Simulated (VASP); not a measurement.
# C (P6_3/mmc) in VASP: further runs, part 2 of 2

VASP 6.6.1. The steps go on from the part before.

**3. Single point, HSE06**

This run uses another cell than the first one, of 5.67 Å³/atom.

Contents of POSCAR:

```
C
1.0
    2.5221000000      0.0000000000      0.0000000000
   -1.2610500000      2.1842026709      0.0000000000
    0.0000000000      0.0000000000      8.2371000000
C
8
Direct
    0.6666666667      0.3333333333      0.8437500000
    0.3333333333      0.6666666667      0.3437500000
    0.6666666667      0.3333333333      0.6562500000
    0.3333333333      0.6666666667      0.1562500000
    0.0000000000      0.0000000000      0.9062500000
    0.0000000000      0.0000000000      0.4062500000
    0.0000000000      0.0000000000      0.5937500000
    0.0000000000      0.0000000000      0.0937500000
```

Contents of INCAR.step1:

```
PREC = Accurate
ENCUT = 520
EDIFF = 1E-5
ISMEAR = -1
SIGMA = 0.05
LREAL = F
LASPH = T
NELM = 60
ALGO = Normal
ISIF = 2
LWAVE = T
LCHARG = F
GGA = PE
NBANDS = 26
KPAR = 2
```

Contents of INCAR.step2:

```
PREC = Accurate
ENCUT = 520
EDIFF = 1E-6
ISMEAR = -1
SIGMA = 0.05
LREAL = F
LASPH = T
NELM = 60
ALGO = Normal
ISIF = 2
LWAVE = F
LCHARG = F
GGA = PE
LHFCALC = T
HFSCREEN = 0.2079
PRECFOCK = Fast
ISTART = 1
NBANDS = 26
KPAR = 2
```

Contents of KPOINTS:

```
regular mesh
0
Gamma
  8 8 2
```

Potentials or basis: VASP PAW PBE potentials, release 64 (C).

The run is started by

```console
> cat potpaw_PBE.64/C/POTCAR > POTCAR
> cp INCAR.step1 INCAR
> mpirun -np 2 vasp_std > vasp.out
> cp INCAR.step2 INCAR
> mpirun -np 2 vasp_std > vasp.out
```

OUTCAR:

```text
PREC = Accurate
   ENCUT = 520
   EDIFF = 1E-6
   ISMEAR = -1
   LREAL = F
   LASPH = T
   NELM = 60
   ISIF = 2
   GGA = PE
   LHFCALC = T
   HFSCREEN = 0.2079
   PRECFOCK = Fast
   ISTART = 1

 ion  position               nearest neighbor table
   1  0.667  0.333  0.844-   3 1.54   5 1.54   5 1.54   5 1.54
   2  0.333  0.667  0.344-   4 1.54   6 1.54   6 1.54   6 1.54
   3  0.667  0.333  0.656-   1 1.54   7 1.54   7 1.54   7 1.54
   4  0.333  0.667  0.156-   2 1.54   8 1.54   8 1.54   8 1.54
   5  0.000  0.000  0.906-   8 1.54   1 1.54   1 1.54   1 1.54
   6  0.000  0.000  0.406-   7 1.54   2 1.54   2 1.54   2 1.54
   7  0.000  0.000  0.594-   6 1.54   3 1.54   3 1.54   3 1.54
   8  0.000  0.000  0.094-   5 1.54   4 1.54   4 1.54   4 1.54

  LATTYP: Found a hexagonal cell.
 ALAT       =     2.5221000000
 C/A-ratio  =     3.2659688355

  Lattice vectors:

 A1 = (   2.5221000000,   0.0000000000,   0.0000000000)
 A2 = (  -1.2610500000,   2.1842026709,   0.0000000000)
 A3 = (   0.0000000000,   0.0000000000,   8.2371000000)

[... 194 lines left out ...]
 cond. band min:      14.8547275530   @ k =   0.3750   0.0000   0.0000
 fundamental gap:      5.5921754888
 Fermi energy:        10.2576397421

 k-point     1 :       0.0000    0.0000    0.0000
  band No.  band energies     occupation
      1     -14.4366      2.00000
      2     -12.6019      2.00000
      3     -12.5508      2.00000
      4      -8.1866      2.00000
      5      -5.5257      2.00000
      6       1.8919      2.00000
[... 569 lines left out ...]
     25      23.3388      0.00000
     26      23.3388      0.00000

------------------------ aborting loop because EDIFF is reached ----------------------------------------

  FORCE on cell =-STRESS in cart. coord.  units (eV):
  Direction    XX          YY          ZZ          XY          YZ          ZX
  --------------------------------------------------------------------------------------
  -------------------------------------------------------------------------------------
  Total       -3.1101771     -3.1101771      0.4398071      0.0000000      0.0000000     -0.0000000
  in kB     -109.8161294   -109.8161294     15.5289908      0.0000000      0.0000000     -0.0000000
  external PRESSURE =     -68.0344226 kB  Pullay stress =       0.0000000 kB

 VOLUME and BASIS-vectors are now :
 -----------------------------------------------------------------------------
  energy-cutoff  :      520.00
  volume of cell :       45.38
      direct lattice vectors                 reciprocal lattice vectors
     2.522100000  0.000000000  0.000000000     0.396494984  0.228916486  0.000000000
    -1.261050000  2.184202671  0.000000000     0.000000000  0.457832972  0.000000000
     0.000000000  0.000000000  8.237100000     0.000000000  0.000000000  0.121401950

 POSITION                                       TOTAL-FORCE (eV/Angst)
 -----------------------------------------------------------------------------------
      1.26105      0.72807      6.95005         0.000000      0.000000      0.334545
     -0.00000      1.45614      2.83150         0.000000      0.000000      0.334545
      1.26105      0.72807      5.40560         0.000000     -0.000000     -0.334545
     -0.00000      1.45614      1.28705        -0.000000     -0.000000     -0.334545
      0.00000      0.00000      7.46487         0.000000      0.000000      0.326955
      0.00000      0.00000      3.34632        -0.000000      0.000000      0.326955
      0.00000      0.00000      4.89078         0.000000     -0.000000     -0.326955
      0.00000      0.00000      0.77223        -0.000000      0.000000     -0.326955
 -----------------------------------------------------------------------------------
    total drift:                               -0.000000     -0.000003     -0.000000

  FREE ENERGIE OF THE ION-ELECTRON SYSTEM (eV)
  ---------------------------------------------------
  free  energy   TOTEN  =       -84.0959475297 eV

  energy  without entropy=      -84.0959475297  energy(sigma->0) =      -84.09594753
```

OUTCAR.step1:

```text
PREC = Accurate
   ENCUT = 520
   EDIFF = 1E-5
   ISMEAR = -1
   LREAL = F
   LASPH = T
[... 819 lines left out ...]
      0.00000      0.00000      7.46487        -0.000000     -0.000000      0.328902
      0.00000      0.00000      3.34632        -0.000000      0.000000      0.328902
      0.00000      0.00000      4.89078        -0.000000     -0.000000     -0.328902
      0.00000      0.00000      0.77223        -0.000000      0.000000     -0.328902
 -----------------------------------------------------------------------------------
    total drift:                               -0.000000      0.000000      0.000000

  FREE ENERGIE OF THE ION-ELECTRON SYSTEM (eV)
  ---------------------------------------------------
  free  energy   TOTEN  =       -72.6460901916 eV

  energy  without entropy=      -72.6460901916  energy(sigma->0) =      -72.64609019
```

It took 9.2 min on 2 MPI ranks of Intel Xeon 6975P-C (Granite Rapids), shared host; peak memory 0.26 GiB.

What came out:

| Quantity | Value |
| --- | --- |
| Free energy | -84.0959 eV |
| Pressure | -6.8 GPa |
| Largest force | 0.335 eV/Å |
| Band gap on the k mesh | 5.59 eV (least direct gap 6.53 eV) |

Forces in eV/Å, atoms in the order of the input:
```
C    0.000  0.000  0.335
C    0.000  0.000  0.335
C    0.000  0.000 -0.335
C    0.000  0.000 -0.335
C    0.000  0.000  0.327
C    0.000  0.000  0.327
C    0.000  0.000 -0.327
C    0.000  0.000 -0.327
```

Caveat: the stress differs along the axes, from -11 to 2 GPa; the PAW data sets were made with another functional, which shifts forces and pressure a little. A k mesh can miss the band edges.

**4. Single point, PBE0**

This run uses another cell than the first one, of 5.67 Å³/atom.

POSCAR is that of step 3.

Contents of INCAR.step1:

```
ALGO = Normal
EDIFF = 1E-5
ENCUT = 520
GGA = PE
ISIF = 2
ISMEAR = -1
KPAR = 2
LASPH = T
LCHARG = F
LREAL = F
LWAVE = T
NBANDS = 26
NELM = 100
PREC = Accurate
SIGMA = 0.05
```

Contents of INCAR.step2:

```
AEXX = 0.25
ALGO = Normal
EDIFF = 1E-6
ENCUT = 520
GGA = PE
ISIF = 2
ISMEAR = -1
ISTART = 1
KPAR = 2
LASPH = T
LCHARG = F
LHFCALC = T
LREAL = F
LWAVE = F
NBANDS = 26
NELM = 100
PREC = Accurate
PRECFOCK = Fast
SIGMA = 0.05
```

Contents of KPOINTS:

```
k-points
0
Gamma
  8 8 2
```

Potentials or basis: VASP PAW PBE potentials, release 64 (C).

The run is started by

```console
> cat potpaw_PBE.64/C/POTCAR > POTCAR
> cp INCAR.step1 INCAR
> mpirun -np 2 vasp_std > vasp.out
> cp INCAR.step2 INCAR
> mpirun -np 2 vasp_std > vasp.out
```

OUTCAR:

```text
AEXX = 0.25
   EDIFF = 1E-6
   ENCUT = 520
   GGA = PE
   ISIF = 2
   ISMEAR = -1
   ISTART = 1
   LASPH = T
   LHFCALC = T
   LREAL = F
   NELM = 100
   PREC = Accurate
   PRECFOCK = Fast

 ion  position               nearest neighbor table
   1  0.667  0.333  0.844-   3 1.54   5 1.54   5 1.54   5 1.54
   2  0.333  0.667  0.344-   4 1.54   6 1.54   6 1.54   6 1.54
   3  0.667  0.333  0.656-   1 1.54   7 1.54   7 1.54   7 1.54
   4  0.333  0.667  0.156-   2 1.54   8 1.54   8 1.54   8 1.54
   5  0.000  0.000  0.906-   8 1.54   1 1.54   1 1.54   1 1.54
   6  0.000  0.000  0.406-   7 1.54   2 1.54   2 1.54   2 1.54
   7  0.000  0.000  0.594-   6 1.54   3 1.54   3 1.54   3 1.54
   8  0.000  0.000  0.094-   5 1.54   4 1.54   4 1.54   4 1.54

  LATTYP: Found a hexagonal cell.
 ALAT       =     2.5221000000
 C/A-ratio  =     3.2659688355

  Lattice vectors:

 A1 = (   2.5221000000,   0.0000000000,   0.0000000000)
 A2 = (  -1.2610500000,   2.1842026709,   0.0000000000)
 A3 = (   0.0000000000,   0.0000000000,   8.2371000000)

Analysis of symmetry for initial positions (statically):
=====================================================================
 Subroutine PRICEL returns:
 Original cell was already a primitive cell.

 Routine SETGRP: Setting up the symmetry group for a
 hexagonal supercell.

 Subroutine GETGRP returns: Found 24 space group operations
 (whereof 12 operations were pure point group operations)
 out of a pool of 24 trial point group operations.

The static configuration has the point symmetry D_3d.
 The point group associated with its full space group is D_6h.

Analysis of symmetry for dynamics (positions and initial velocities):
=====================================================================
 Subroutine PRICEL returns:
[... 146 lines left out ...]
   NKREDX  =     1    reduce k-point grid by
   NKREDY  =     1    reduce k-point grid by
   NKREDZ  =     1    reduce k-point grid by
   AEXX    =    0.2500 exact exchange contribution
   HFSCREEN=    0.0000 screening length (either q_TF or 0.3 A-1)
   HFSCREENC=   0.0000 screening length for correlation (either q_TF or 0.3 A-1)
   ENCUTFOCK=  -1.0 apply spherical cutoff to Coloumb kernel
   IVDW    =     0    specifies the selected vdW correction
   LEPSILON=     F    determine dielectric tensor
   LRPA    =     F    only Hartree local field effects (RPA)
 non-spin polarized calculation
  energy-cutoff  :      520.00
  volume of cell :       45.38
 maximum number of plane-waves:      1242
 NGX is ok and might be reduce to    20

 number of electron      31.9999995 magnetization

 Free energy of the ion-electron system (eV)
  ---------------------------------------------------
  ext. energy  EPLUGINS =         0.00000000
  ---------------------------------------------------
  free energy    TOTEN  =       -88.41671743 eV

  energy without entropy =      -88.41671743  energy(sigma->0) =      -88.41671743

 E-fermi :   9.9188     XC(G=0): -10.4044

 val. band max:        8.8805622196   @ k =   0.0000   0.0000   0.0000
 cond. band min:      15.2426610396   @ k =   0.3750   0.0000   0.0000
 fundamental gap:      6.3620988200
 Fermi energy:         9.9187951592

 k-point     1 :       0.0000    0.0000    0.0000
  band No.  band energies     occupation
      1     -14.8642      2.00000
      2     -13.0294      2.00000
      3     -12.9782      2.00000
      4      -8.6129      2.00000
      5      -5.9539      2.00000
      6       1.4719      2.00000
[... 569 lines left out ...]
     25      23.7451      0.00000
     26      23.7451      0.00000

------------------------ aborting loop because EDIFF is reached ----------------------------------------

  FORCE on cell =-STRESS in cart. coord.  units (eV):
  Direction    XX          YY          ZZ          XY          YZ          ZX
  --------------------------------------------------------------------------------------
  -------------------------------------------------------------------------------------
  Total       -3.1596948     -3.1596948      0.3936896      0.0000000      0.0000000      0.0000000
  in kB     -111.5645319   -111.5645319     13.9006443      0.0000000      0.0000000      0.0000000
  external PRESSURE =     -69.7428065 kB  Pullay stress =       0.0000000 kB

 VOLUME and BASIS-vectors are now :
 -----------------------------------------------------------------------------
  energy-cutoff  :      520.00
  volume of cell :       45.38
      direct lattice vectors                 reciprocal lattice vectors
     2.522100000  0.000000000  0.000000000     0.396494984  0.228916486  0.000000000
    -1.261050000  2.184202671  0.000000000     0.000000000  0.457832972  0.000000000
     0.000000000  0.000000000  8.237100000     0.000000000  0.000000000  0.121401950

 POSITION                                       TOTAL-FORCE (eV/Angst)
 -----------------------------------------------------------------------------------
      1.26105      0.72807      6.95005         0.000000      0.000000      0.333273
     -0.00000      1.45614      2.83150         0.000000      0.000000      0.333273
      1.26105      0.72807      5.40560         0.000000      0.000000     -0.333273
     -0.00000      1.45614      1.28705        -0.000000      0.000000     -0.333273
      0.00000      0.00000      7.46487        -0.000000     -0.000000      0.326242
      0.00000      0.00000      3.34632         0.000000      0.000000      0.326242
      0.00000      0.00000      4.89078        -0.000000     -0.000000     -0.326242
      0.00000      0.00000      0.77223         0.000000      0.000000     -0.326242
 -----------------------------------------------------------------------------------
    total drift:                               -0.000000     -0.000003      0.000000

  FREE ENERGIE OF THE ION-ELECTRON SYSTEM (eV)
  ---------------------------------------------------
  free  energy   TOTEN  =       -88.4167174286 eV

  energy  without entropy=      -88.4167174285  energy(sigma->0) =      -88.41671743
```

OSZICAR.step1:

```text
N       E                     dE             d eps       ncg     rms          rms(c)
DAV:   1     0.621752181197E+02    0.62175E+02   -0.16738E+04  1040   0.120E+03
DAV:   2    -0.702662245366E+02   -0.13244E+03   -0.12487E+03  1352   0.229E+02
DAV:   3    -0.751575705312E+02   -0.48913E+01   -0.48509E+01  1412   0.385E+01
DAV:   4    -0.752066316715E+02   -0.49061E-01   -0.48977E-01  1340   0.415E+00
DAV:   5    -0.752075539977E+02   -0.92233E-03   -0.92055E-03  1390   0.504E-01    0.111E+01
DAV:   6    -0.732872862010E+02    0.19203E+01   -0.12378E+00  1196   0.596E+00    0.662E+00
DAV:   7    -0.726423433182E+02    0.64494E+00   -0.15130E+00  1172   0.681E+00    0.141E+00
DAV:   8    -0.726458433577E+02   -0.35000E-02   -0.36071E-02  1350   0.102E+00    0.754E-02
DAV:   9    -0.726460126985E+02   -0.16934E-03   -0.46152E-04  1346   0.138E-01    0.327E-02
DAV:  10    -0.726460899639E+02   -0.77265E-04   -0.70508E-05  1304   0.583E-02    0.897E-03
DAV:  11    -0.726460901916E+02   -0.22773E-06   -0.12896E-06   944   0.791E-03
   1 F= -.72646090E+02 E0= -.72646090E+02  d E =-.633124E-10
```

Wall time 10 min (2 MPI ranks of Intel Xeon 6975P-C (Granite Rapids), shared host); peak memory 0.17 GiB.

Results:

| Quantity | Value |
| --- | --- |
| Free energy | -88.4167 eV |
| Pressure | -7.0 GPa |
| Largest force | 0.333 eV/Å |
| Band gap on the k mesh | 6.36 eV (least direct gap 7.29 eV) |

Forces on the atoms (eV/Å):
```
C    0.000  0.000  0.333
C    0.000  0.000  0.333
C    0.000  0.000 -0.333
C    0.000  0.000 -0.333
C    0.000  0.000  0.326
C    0.000  0.000  0.326
C    0.000  0.000 -0.326
C    0.000  0.000 -0.326
```

Stress tensor (GPa, compression positive):
```
-11.16   0.00   0.00
  0.00 -11.16   0.00
  0.00   0.00   1.39
```

Caveat: the stress differs along the axes, from -11 to 1 GPa; the PAW data sets were made with another functional, which shifts forces and pressure a little. A k mesh can miss the band edges.

**5. Summary**

```csv
level,potentials or basis,cell,k mesh,cutoff (eV),grid for exact exchange (PRECFOCK),share of exact exchange,screening parameter,gap on the mesh (eV),pressure (GPa),largest force (eV/Å)
r2SCAN+rVV10,"VASP PAW PBE potentials, release 64 (C_h)","a = 2.505, b = 2.505, c = 8.182 Å, angles 90.0, 90.0, 120.0°, 8 atoms",12 × 12 × 4,1430,-,-,-,4.66,5.7,0.38
HSE06,"VASP PAW PBE potentials, release 64 (C)","a = 2.522, b = 2.522, c = 8.237 Å, angles 90.0, 90.0, 120.0°, 8 atoms",8 × 8 × 2,520,Fast,0.25,0.2079 1/Å,5.59,-6.8,0.33
PBE0,"VASP PAW PBE potentials, release 64 (C)","a = 2.522, b = 2.522, c = 8.237 Å, angles 90.0, 90.0, 120.0°, 8 atoms",8 × 8 × 2,520,Fast,0.25,-,6.36,-7.0,0.33
```

Alike in all rows: task single point; no spin polarisation; smearing fermi-dirac 0.05 eV.

Caveats: the PAW data sets were made with another functional, which shifts forces and pressure a little; the stress differs along the axes, from 1 to 15 GPa (at least some runs); the stress differs along the axes, from -11 to 2 GPa (at least some runs); the stress differs along the axes, from -11 to 1 GPa (at least some runs).

Total energies depend on the potentials used, so only differences within one code and one set of settings carry meaning.
